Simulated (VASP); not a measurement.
Here is a VASP 6.6.1 calculation.

File INCAR:

```
ALGO = Normal
EDIFF = 1E-6
ENCUT = 500
GGA = PE
GGA_COMPAT = F
ISIF = 2
ISMEAR = 0
LASPH = T
LCHARG = T
LELF = T
LMAXMIX = 6
LREAL = F
LVHAR = T
LWAVE = F
NBANDS = 42
NELM = 200
PREC = Accurate
SIGMA = 0.2
```

File KPOINTS:

```
k-points
0
Gamma
  3 3 4
```

The input POSCAR:

```
LaB6
1.0
    5.8742225468      0.0000000000      0.0000000000
    0.0000000000      5.8742225468      0.0000000000
    0.0000000000      0.0000000000      4.1618560343
La B
2 12
Direct
    0.0000000000      0.5000000000      0.5000000000
    0.5000000000      0.0000000000      0.5000000000
    0.1501361360      0.1500940332      0.0000000000
    0.3499059668      0.3498638640      0.0000000000
    0.5000000000      0.5000000000      0.2998050331
    0.5000000000      0.5000000000      0.7001949669
    0.3498638640      0.6500940332      0.0000000000
    0.1500940332      0.8498638640      0.0000000000
    0.8499059668      0.1501361360      0.0000000000
    0.6501361360      0.3499059668      0.0000000000
    0.8498638640      0.8499059668      0.0000000000
    0.6500940332      0.6501361360      0.0000000000
    0.0000000000      0.0000000000      0.7001949669
    0.0000000000      0.0000000000      0.2998050331
```

Potentials or basis: VASP PAW PBE potentials, release 64 (La, B).

Launch:

```bash
$ cat potpaw_PBE.64/La/POTCAR potpaw_PBE.64/B/POTCAR > POTCAR
$ mpirun -np 1 vasp_std > vasp.out
```

**Question.** Estimate the largest force.

**Answer.** 0.038 eV/Å.

**Question.** Estimate the band gap on the k mesh.

**Answer.** Zero (bands 29 and 30 overlap by 1.74 eV).

Forces on the atoms (eV/Å):
```
La   0.000  0.000  0.000
La   0.000  0.000  0.000
B    0.024  0.025  0.000
B   -0.025 -0.024  0.000
B    0.000  0.000 -0.038
B    0.000  0.000  0.038
B   -0.024  0.025  0.000
B    0.025 -0.024  0.000
B   -0.025  0.024  0.000
B    0.024 -0.025  0.000
B   -0.024 -0.025  0.000
B    0.025  0.024  0.000
B    0.000  0.000  0.038
B    0.000  0.000 -0.038
```

Caveat: the k points lie up to 0.38 Å⁻¹ apart, too coarse for converged energies and pressures of a metal; spin-orbit coupling is left out, which moves the levels of the heavy elements.

Timing: the PBE single point behind this (14 atoms in its input) took 2.3 min (wall time) on one MPI rank of Intel Xeon 8481C. The host was shared with other jobs.
